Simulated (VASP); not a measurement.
# BP (F-43m) in VASP: a series of runs

Runs on BP. Level: r2SCAN. Tasks: elastic constants.

Everything below comes from runs of VASP 6.6.1. Logs are shortened: lines on timing, memory, paths and dates and some standing lists are left out, and cuts for length are marked.

**1. The cell of the first run**

Symmetry: F-43m, No. 216, cubic system. Conventional cell: a = 4.502 Å, b = 4.502 Å, c = 4.502 Å, α = 90.00°, β = 90.00°, γ = 90.00°. B (site symmetry -43m) has 4 P at 1.95 Å within 2.6 Å. Within 2.6 Å of P (site symmetry -43m) lie 4 B at 1.95 Å.

**2. Elastic constants, r2SCAN**

INCAR reads:

```
SYSTEM = BP
ALGO     = Normal         ! electronic algorithm
EDIFF    = 1E-8           ! SCF threshold, eV
ENCUT    = 600            ! plane-wave cutoff, eV
IBRION   = 6              ! ionic algorithm
ISIF     = 3              ! what is computed and relaxed
ISMEAR   = 0              ! smearing method
LASPH    = .TRUE.         ! aspherical terms in the spheres
LCHARG   = .FALSE.        ! write CHGCAR
LMIXTAU  = .TRUE.       
LREAL    = .FALSE.        ! projectors in reciprocal space
LWAVE    = .FALSE.        ! write WAVECAR
METAGGA  = R2SCAN         ! meta-GGA
NELM     = 100            ! most SCF steps
NFREE    = 2            
NSW      = 1              ! ionic steps
POTIM    = 0.015          ! step
PREC     = Accurate       ! precision mode
SIGMA    = 0.01           ! smearing width, eV
```

KPOINTS reads:

```
k-points
0
G
  8 8 8
  0 0 0
```

POSCAR reads:

```
BP
1.0
    0.0000000000      2.2511058308      2.2511058308
    2.2511058308      0.0000000000      2.2511058308
    2.2511058308      2.2511058308      0.0000000000
B P
1 1
Direct
    0.0000000000      0.0000000000      0.0000000000
    0.7500000000      0.7500000000      0.7500000000
```

Potentials or basis: VASP PAW PBE potentials, release 64 (B, P).

The run is started by

```console
$ cat potpaw_PBE.64/B/POTCAR potpaw_PBE.64/P/POTCAR > POTCAR
$ mpirun -np 1 vasp_std > vasp.out
```

OUTCAR:

```text
SYSTEM = BP
   EDIFF = 1E-8
   ENCUT = 600
   IBRION = 6
   ISIF = 3
   ISMEAR = 0
   LASPH = .TRUE.
   LREAL = .FALSE.
   METAGGA = R2SCAN
   NELM = 100
   NFREE = 2
   NSW = 1
   POTIM = 0.015
   PREC = Accurate

 ion  position               nearest neighbor table
   1  0.000  0.000  0.000-   2 1.95   2 1.95   2 1.95   2 1.95
   2  0.750  0.750  0.750-   1 1.95   1 1.95   1 1.95   1 1.95

  LATTYP: Found a face centered cubic cell.
 ALAT       =     4.5022116616

  Lattice vectors:

 A1 = (   0.0000000000,   2.2511058308,   2.2511058308)
 A2 = (   2.2511058308,   0.0000000000,   2.2511058308)
 A3 = (   2.2511058308,   2.2511058308,   0.0000000000)

Analysis of symmetry for initial positions (statically):
=====================================================================
 Subroutine PRICEL returns:
 Original cell was already a primitive cell.

 Routine SETGRP: Setting up the symmetry group for a
 face centered cubic supercell.

 Subroutine GETGRP returns: Found 24 space group operations
 (whereof 24 operations were pure point group operations)
 out of a pool of 48 trial point group operations.

The static configuration has the point symmetry T_d .

Analysis of symmetry for dynamics (positions and initial velocities):
=====================================================================
 Subroutine PRICEL returns:
 Original cell was already a primitive cell.

 Routine SETGRP: Setting up the symmetry group for a
 face centered cubic supercell.

 Subroutine GETGRP returns: Found 24 space group operations
 (whereof 24 operations were pure point group operations)
 out of a pool of 48 trial point group operations.

The dynamic configuration has the point symmetry T_d .

 Subroutine INISYM returns: Found 24 space group operations
 (whereof 24 operations are pure point group operations),
 and found     1 'primitive' translations

----------------------------------------------------------------------------------------

                                     Primitive cell

  volume of cell :      22.8149

  direct lattice vectors                    reciprocal lattice vectors
     0.000000000  2.251105831  2.251105831    -0.222113058  0.222113058  0.222113058
     2.251105831  0.000000000  2.251105831     0.222113058 -0.222113058  0.222113058
     2.251105831  2.251105831  0.000000000     0.222113058  0.222113058 -0.222113058

  length of vectors
     3.183544396  3.183544396  3.183544396     0.384711102  0.384711102  0.384711102

  position of ions in fractional coordinates (direct lattice)
     0.000000000  0.000000000  0.000000000
     0.750000000  0.750000000  0.750000000

  ion indices of the primitive-cell ions
   primitive index   ion index
                 1           1
                 2           2

----------------------------------------------------------------------------------------

 KPOINTS: k-points

Automatic generation of k-mesh.
 Grid dimensions read from file:
 generate k-points for:    8    8    8

 Generating k-lattice:

  Cartesian coordinates                     Fractional coordinates (reciprocal lattice)
    -0.027764132  0.027764132  0.027764132     0.125000000  0.000000000  0.000000000
     0.027764132 -0.027764132  0.027764132     0.000000000  0.125000000  0.000000000
     0.027764132  0.027764132 -0.027764132     0.000000000  0.000000000  0.125000000

  Length of vectors
     0.048088888  0.048088888  0.048088888

  Shift w.r.t. Gamma in fractional coordinates (k-lattice)
     0.000000000  0.000000000  0.000000000

 Subroutine IBZKPT returns following result:
 ===========================================

 Found     29 irreducible k-points:

 Following reciprocal coordinates:
[... 65 lines left out ...]
  volume/ion in A,a.u.               =      11.41        76.98
  Fermi-wavevector in a.u.,A,eV,Ry     =   1.154425  2.181546 18.132433  1.332696
  Thomas-Fermi vector in A             =   2.291061
   LORBIT       =      0    0 simple, 1 ext, 2 COOP (PROOUT), +10 PAW based schemes
   METAGGA = R2SCAN    functional components
   LHFCALC =     F    Hartree Fock is set to
   AEXX    =    0.0000 exact exchange contribution
   IVDW    =     0    specifies the selected vdW correction
   LEPSILON=     F    determine dielectric tensor
   LRPA    =     F    only Hartree local field effects (RPA)
 finite differences with symmetry
 non-spin polarized calculation
 Gauss-broadening in eV      SIGMA  =   0.01
  energy-cutoff  :      600.00
  volume of cell :       22.81
 maximum number of plane-waves:       778
 NGX is ok and might be reduce to    28
   NGX = 13   NGY = 13   NGZ = 13

--------------------------------------- Ionic step        1  -------------------------------------------

 number of electron       8.0000000 magnetization

 Free energy of the ion-electron system (eV)
  ---------------------------------------------------
  ext. energy  EPLUGINS =         0.00000000
  ---------------------------------------------------
  free energy    TOTEN  =       -17.30693660 eV

  energy without entropy =      -17.30693660  energy(sigma->0) =      -17.30693660

------------------------ aborting loop because EDIFF is reached ----------------------------------------

  FORCE on cell =-STRESS in cart. coord.  units (eV):
  Direction    XX          YY          ZZ          XY          YZ          ZX
  --------------------------------------------------------------------------------------
  -------------------------------------------------------------------------------------
  Total        0.5017442      0.5017442      0.5017442      0.0000000      0.0000000     -0.0000000
  in kB       35.2350726     35.2350726     35.2350726      0.0000000      0.0000000     -0.0000000
  external PRESSURE =      35.2350726 kB  Pullay stress =       0.0000000 kB
[... 89 lines left out ...]
  FREE ENERGIE OF THE ION-ELECTRON SYSTEM (eV)
  ---------------------------------------------------
  free  energy   TOTEN  =       -17.2932642115 eV

  energy  without entropy=      -17.2932642115  energy(sigma->0) =      -17.29326421

[... ionic steps 4 to 14 ...]

--------------------------------------- Ionic step       15  -------------------------------------------

 number of electron       8.0000000 magnetization

------------------------ aborting loop because EDIFF is reached ----------------------------------------
[... 67 lines left out ...]
--------------------------------------- Ionic step       17  -------------------------------------------

 number of electron       8.0000000 magnetization

 Free energy of the ion-electron system (eV)
  ---------------------------------------------------
  ext. energy  EPLUGINS =         0.00000000
  ---------------------------------------------------
  free energy    TOTEN  =       -17.30461434 eV

  energy without entropy =      -17.30461434  energy(sigma->0) =      -17.30461434

 E-fermi :   7.8413     XC(G=0): -11.6083

 val. band max:        7.7995866879   @ k =   0.0000   0.0000   0.0000
 cond. band min:       9.1216569072   @ k =   0.0000   0.3750   0.3750
 fundamental gap:      1.3220702194
 Fermi energy:         7.8413402580

 k-point     1 :       0.0000    0.0000    0.0000
  band No.  band energies     occupation
      1      -8.8057      2.00000
      2       7.5491      2.00000
      3       7.6755      2.00000
      4       7.7996      2.00000
      5      11.2701      0.00000
      6      11.3509      0.00000
      7      11.4347      0.00000
      8      16.0690      0.00000
[... 243 lines left out ...]
 k-point    24 :      -0.3750    0.2500    0.1250
  band No.  band energies     occupation
      1      -4.5160      2.00000
      2      -1.3502      2.00000
      3       2.8435      2.00000
      4       4.2818      2.00000
      5      12.1938      0.00000
      6      13.3261      0.00000
      7      16.7344      0.00000
      8      18.3514      0.00000

 [... further k-points ...]

------------------------ aborting loop because EDIFF is reached ----------------------------------------

  FORCE on cell =-STRESS in cart. coord.  units (eV):
  Direction    XX          YY          ZZ          XY          YZ          ZX
  --------------------------------------------------------------------------------------
  -------------------------------------------------------------------------------------
  Total        0.5020390      0.5062510      0.5062510      0.0000000     -0.1170165      0.0000000
  in kB       35.2557749     35.5515652     35.5515652      0.0000000     -8.2175075      0.0000000
  external PRESSURE =      35.4529685 kB  Pullay stress =       0.0000000 kB
[... 17 lines left out ...]
  FREE ENERGIE OF THE ION-ELECTRON SYSTEM (eV)
  ---------------------------------------------------
  free  energy   TOTEN  =       -17.3046143358 eV

  energy  without entropy=      -17.3046143358  energy(sigma->0) =      -17.30461434

 INTERNAL STRAIN TENSORS FROM STRAINED CELLS
 ============================================

 INTERNAL STRAIN TENSOR FOR ION    1 for displacements in x,y,z  (eV/Angst):
          X           Y           Z          XY          YZ          ZX
  --------------------------------------------------------------------------------
  x     0.00000     0.00000     0.00000     0.00000    -7.80242     0.00000
  y    -0.00000     0.00000     0.00000     0.00000     0.00000    -7.80253
  z    -0.00000     0.00000     0.00000    -7.80222     0.00000    -0.00000

 INTERNAL STRAIN TENSORS FROM DISPLACED ATOMS
 ============================================

 INTERNAL STRAIN TENSOR FOR ION    1 for displacements in x,y,z  (eV/Angst):
          X           Y           Z          XY          YZ          ZX
  --------------------------------------------------------------------------------
  x     0.00000    -0.00000    -0.00000     0.00000    -7.79217     0.00000
  y    -0.00000     0.00000    -0.00000     0.00000     0.00000    -7.79217
  z    -0.00000    -0.00000     0.00000    -7.79217     0.00000     0.00000

 INTERNAL STRAIN TENSOR FOR ION    2 for displacements in x,y,z  (eV/Angst):
          X           Y           Z          XY          YZ          ZX
  --------------------------------------------------------------------------------
  x    -0.00000    -0.00000    -0.00000     0.00000     7.80244     0.00000
  y    -0.00000    -0.00000    -0.00000     0.00000     0.00000     7.80244
  z    -0.00000    -0.00000    -0.00000     7.80244     0.00000     0.00000

 Eigenvectors and eigenvalues of the dynamical matrix
 ----------------------------------------------------

   1 f  =   25.088596 THz   157.636297 2PiTHz  836.865476 cm-1   103.758048 meV
             X         Y         Z           dx          dy          dz
      0.000000  0.000000  0.000000     0.860972    0.000000    0.000000
      3.376659  3.376659  3.376659    -0.508652    0.000000    0.000000
[... 21 lines left out ...]
   6 f/i=    0.000082 THz     0.000513 2PiTHz    0.002725 cm-1     0.000338 meV
             X         Y         Z           dx          dy          dz
      0.000000  0.000000  0.000000     0.079019    0.338497    0.371352
      3.376659  3.376659  3.376659     0.133753    0.572959    0.628572

--------------------------------------------------------------------------------------------------------

 ELASTIC MODULI CONTR FROM IONIC RELAXATION (kBar)
 Direction    XX          YY          ZZ          XY          YZ          ZX
 --------------------------------------------------------------------------------
 XX          -0.0000     -0.0000     -0.0000     -0.0000      0.0000     -0.0000
 YY          -0.0000     -0.0000     -0.0000     -0.0000     -0.0000      0.0000
 ZZ          -0.0000     -0.0000     -0.0000      0.0000     -0.0000     -0.0000
 XY          -0.0000     -0.0000      0.0000   -206.8663     -0.0000     -0.0000
 YZ           0.0000     -0.0000     -0.0000     -0.0000   -206.8663      0.0000
 ZX          -0.0000      0.0000     -0.0000     -0.0000      0.0000   -206.8663
 --------------------------------------------------------------------------------

 TOTAL ELASTIC MODULI (kBar)
 Direction    XX          YY          ZZ          XY          YZ          ZX
 --------------------------------------------------------------------------------
 XX        3766.0575    816.8300    816.8300      0.0000      0.0000     -0.0000
 YY         816.8300   3766.0575    816.8300      0.0000     -0.0000     -0.0000
 ZZ         816.8300    816.8300   3766.0575      0.0000      0.0000     -0.0000
 XY           0.0000      0.0000      0.0000   2069.2477     -0.0000     -0.0000
 YZ           0.0000     -0.0000      0.0000     -0.0000   2069.2477      0.0000
 ZX          -0.0000     -0.0000     -0.0000     -0.0000      0.0000   2069.2477
 --------------------------------------------------------------------------------
```

It took 21 min on 1 thread of AMD EPYC 9R45 (Zen 5), shared host; peak memory 0.19 GiB.

Results:

```yaml
Elastic_constants_C11_C12_C44: 380, 85, 207 GPa
Voigt_bulk_modulus: 184 GPa
Highest_phonon_frequency_at_Γ_LO-TO_splitting_left_out: 837 cm⁻¹
```

Phonon frequencies in cm⁻¹ (negative: imaginary):
```tsv
q point	frequencies
(0.000, 0.000, 0.000)	0 0 0 837 837 837
```

Elastic tensor in Voigt notation (GPa, in the Cartesian axes of the cell as first typed):
```
380  85  85   0   0   0
 85 380  85   0   0   0
 85  85 380   0   0   0
  0   0   0 207   0   0
  0   0   0   0 207   0
  0   0   0   0   0 207
```

Clamped-ion elastic tensor (GPa):
```
380  85  85   0   0   0
 85 380  85   0   0   0
 85  85 380   0   0   0
  0   0   0 228   0   0
  0   0   0   0 228   0
  0   0   0   0   0 228
```

Pressure term: the cell is under a pressure of 3.5 GPa, the mean of the first three numbers on OUTCAR's first "in kB" line. By convention, VASP's IBRION = 6 tables give the curvature of the energy in logarithmic strain, while the moduli and stability follow from the slopes of stress against strain. In a stressed cell the two differ by the pressure in the nine constants of the upper-left block (C11, C12, …, C33). So 3.5 GPa was added to those nine, and the others, such as C44, are unchanged. That makes C11 380 GPa in place of 377, and the Voigt bulk modulus 184 GPa in place of 180. The table in the OUTCAR excerpt is as VASP printed it.

Caveat: the cell is under stress, which shifts elastic constants; the PAW data sets were made with another functional, which shifts forces and pressure a little.

**3. Elastic constants, r2SCAN**

This run uses another cell than the first one, of 11.54 Å³/atom.

INCAR reads:

```
  PREC = Accurate
  ENCUT = 600
  EDIFF = 1E-8
  ISMEAR = 0
  SIGMA = 0.01
  LREAL = False
  LASPH = True
  NELM = 100
  ALGO = Normal
  ISIF = 3
  LWAVE = False
  LCHARG = True
  METAGGA = R2SCAN
  LMIXTAU = True
  NBANDS = 11
  IBRION = 6
  NFREE = 2
  POTIM = 0.015
  NSW = 1
```

KPOINTS reads:

```
Automatic mesh
0
Gamma
  8 8 8
```

POSCAR reads:

```
BP
1.0
    0.0000000000      2.2595745478      2.2595745478
    2.2595745478      0.0000000000      2.2595745478
    2.2595745478      2.2595745478      0.0000000000
B P
1 1
Direct
    0.0000000000      0.0000000000      0.0000000000
    0.7500000000      0.7500000000      0.7500000000
```

Potentials or basis: VASP PAW PBE potentials, release 64 (B, P).

The run is started by

```console
$ cat potpaw_PBE.64/B/POTCAR potpaw_PBE.64/P/POTCAR > POTCAR
$ mpirun -np 1 vasp_std > vasp.out
```

OUTCAR:

```text
PREC = Accurate
   ENCUT = 600
   EDIFF = 1E-8
   ISMEAR = 0
   LREAL = False
   LASPH = True
   NELM = 100
   ISIF = 3
   METAGGA = R2SCAN
   IBRION = 6
   NFREE = 2
   POTIM = 0.015
   NSW = 1

 ion  position               nearest neighbor table
   1  0.000  0.000  0.000-   2 1.96   2 1.96   2 1.96   2 1.96
   2  0.750  0.750  0.750-   1 1.96   1 1.96   1 1.96   1 1.96
[... 786 lines left out ...]
             X         Y         Z           dx          dy          dz
      0.000000  0.000000  0.000000     0.000000    0.000000    0.860942
      3.389362  3.389362  3.389362     0.000000    0.000000   -0.508704
[... 21 lines left out ...]
   6 f/i=    0.001421 THz     0.008926 2PiTHz    0.047386 cm-1     0.005875 meV
             X         Y         Z           dx          dy          dz
      0.000000  0.000000  0.000000    -0.508704    0.000000    0.000000
      3.389362  3.389362  3.389362    -0.860942    0.000000    0.000000

--------------------------------------------------------------------------------------------------------

 ELASTIC MODULI CONTR FROM IONIC RELAXATION (kBar)
 Direction    XX          YY          ZZ          XY          YZ          ZX
 --------------------------------------------------------------------------------
 XX          -0.0000      0.0000      0.0000     -0.0000     -0.0000     -0.0000
 YY           0.0000     -0.0000     -0.0000     -0.0000      0.0000     -0.0000
 ZZ           0.0000     -0.0000     -0.0000     -0.0000      0.0000     -0.0000
 XY          -0.0000     -0.0000     -0.0000   -182.6818      0.0000      0.0000
 YZ          -0.0000      0.0000      0.0000      0.0000   -182.6818      0.0000
 ZX          -0.0000     -0.0000     -0.0000      0.0000      0.0000   -182.6818
 --------------------------------------------------------------------------------

 TOTAL ELASTIC MODULI (kBar)
 Direction    XX          YY          ZZ          XY          YZ          ZX
 --------------------------------------------------------------------------------
 XX        3692.6759    772.0594    772.0594     -0.0000     -0.0000     -0.0000
 YY         772.0594   3692.6759    772.0594     -0.0000     -0.0000     -0.0000
 ZZ         772.0594    772.0594   3692.6759     -0.0000      0.0000     -0.0000
 XY          -0.0000     -0.0000     -0.0000   2026.1096      0.0000     -0.0000
 YZ          -0.0000     -0.0000      0.0000      0.0000   2026.1096      0.0000
 ZX          -0.0000     -0.0000     -0.0000     -0.0000      0.0000   2026.1096
 --------------------------------------------------------------------------------
```

stdout:

```text
POSCAR found type information on POSCAR B P
 POSCAR found :  2 types and       2 ions
 scaLAPACK will be used
 -----------------------------------------------------------------------------
|                                                                             |
|                                                                             |
|     You enforced a specific xc type in the INCAR file but a different       |
|     I HOPE YOU KNOW WHAT YOU ARE DOING!                                     |
[... 32 lines left out ...]
 Finite differences progress:
 bond charge predicted
 Finite differences progress:
 bond charge predicted
 Finite differences progress:
 bond charge predicted
 Finite differences progress:
 bond charge predicted
 Finite differences progress:
 bond charge predicted
 Finite differences progress:
 bond charge predicted
 Finite differences progress:
```

Run time: 28 min. Hardware: 1 thread of AMD EPYC 9R45 (Zen 5), shared host; peak memory 0.19 GiB.

What came out:

```
Elastic constants C11, C12, C44                         : 371, 79, 203 GPa
Voigt bulk modulus                                      : 176 GPa
Highest phonon frequency at Γ, LO-TO splitting left out : 828 cm⁻¹
```

Phonon frequencies in cm⁻¹ (negative: imaginary):
| q point | frequencies |
| --- | --- |
| (0.000, 0.000, 0.000) | 0 0 0 828 828 828 |

Elastic tensor in Voigt notation (GPa, in the Cartesian axes of the cell as first typed):
```
371  79  79   0   0   0
 79 371  79   0   0   0
 79  79 371   0   0   0
  0   0   0 203   0   0
  0   0   0   0 203   0
  0   0   0   0   0 203
```

Clamped-ion elastic tensor (GPa):
```
371  79  79   0   0   0
 79 371  79   0   0   0
 79  79 371   0   0   0
  0   0   0 221   0   0
  0   0   0   0 221   0
  0   0   0   0   0 221
```

Pressure term: here the cell is under a pressure of 1.5 GPa, so 1.5 GPa was added to the nine constants of the upper-left block (C11, C12, …, C33). That makes C11 371 GPa in place of 369, and the Voigt bulk modulus 176 GPa in place of 175. The table in the OUTCAR excerpt is as VASP printed it.

Caveat: the cell is under stress, which shifts elastic constants; the PAW data sets were made with another functional, which shifts forces and pressure a little.
